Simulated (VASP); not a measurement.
## Se: relaxation of the atoms with PBEsol

Crystal: Se.

```
Se
1.0
     5.51201    3.18236    1.56789
    -5.51201    3.18236    1.56789
     0.00000   -6.36472    1.56789
Se
6
Direct
  0.29423 0.16050 0.90565
  0.90565 0.29423 0.16050
  0.16050 0.90565 0.29423
  0.70577 0.83950 0.09435
  0.09435 0.70577 0.83950
  0.83950 0.09435 0.70577
```

This cell differs from its parent crystal: equal strain along all axes, cell held: +3.0 %.

```json
{
  "Program": "VASP 6.6.1",
  "Task": "relaxation of the atoms",
  "Functional": "PBEsol",
  "Potentials or basis": "VASP PAW PBE potentials, release 64 (Se)",
  "Cutoff": "520 eV",
  "k mesh": "6 × 6 × 6",
  "Occupations": "gaussian, width 0.02 eV",
  "Spin": "no spin polarisation",
  "Dipole correction": "no",
  "Further INCAR settings": "ALGO = Normal; EDIFF = 1e-07; IBRION = 2; EDIFFG = -0.008; NSW = 60"
}
```

```json
{
 "Energy gained by relaxing": "5.8 meV/atom",
 "Ionic steps": "9",
 "Pressure after relaxing": "-1.2 GPa",
 "Band gap on the k mesh": "1.20 eV (least direct gap 1.31 eV)"
}
```

Stress tensor (GPa, compression positive):
```
-1.50  0.00  0.00
 0.00 -1.50  0.00
 0.00  0.00 -0.65
```

Step by step:
```tsv
step	energy change (eV)	largest force (eV/Å)	pressure (GPa)
1	0.0000	0.3328	-2.87
2	-0.0249	0.1799	-2.10
3	-0.0338	0.0346	-1.29
4	-0.0338	0.0349	-1.25
5	-0.0342	0.0277	-1.24
6	-0.0347	0.0121	-1.20
7	-0.0343	0.0276	-1.11
8	-0.0348	0.0080	-1.17
9	-0.0348	0.0016	-1.22
```

Final structure:
```
Se
1.0
     5.51201    3.18236    1.56789
    -5.51201    3.18236    1.56789
     0.00000   -6.36472    1.56789
Se
6
Direct
  0.28792 0.15492 0.90381
  0.90381 0.28792 0.15492
  0.15492 0.90381 0.28792
  0.71208 0.84508 0.09619
  0.09619 0.71208 0.84508
  0.84508 0.09619 0.71208
```

Levels at points of the mesh, in eV from the valence-band top:
| k point | band 14 | band 15 | band 16 | band 17 | band 18 | band 19 | band 20 | band 21 | band 22 |
| --- | --- | --- | --- | --- | --- | --- | --- | --- | --- |
| (0.00, 0.00, 0.00) | -1.07 | -0.78 | -0.78 | -0.39 | -0.39 | 1.98 | 1.98 | 2.39 | 2.91 |
| (0.50, 0.00, 0.00) | -1.31 | -1.20 | -0.77 | -0.14 | 0.00 | 1.78 | 1.84 | 2.66 | 2.73 |
| (0.50, 0.50, 0.00) | -1.44 | -1.34 | -1.20 | -0.82 | -0.08 | 1.38 | 1.71 | 2.25 | 2.84 |
| (0.50, 0.50, 0.50) | -1.44 | -1.44 | -1.10 | -1.10 | -0.25 | 1.64 | 1.64 | 1.88 | 3.62 |

It took 4.3 min on 4 MPI ranks on Intel(R) Xeon(R) Platinum 8488C (Sapphire Rapids) (shared host), peak memory 0.41 GiB a rank.

Caveat: the cell differs from its parent crystal (equal strain along all axes, cell held: +3.0 %); this functional lacks dispersion, which holds the molecules together, so the pressure and a relaxed volume are unreliable; the PAW data sets were made with another functional, which shifts forces and pressure a little. A k mesh can miss the band edges.
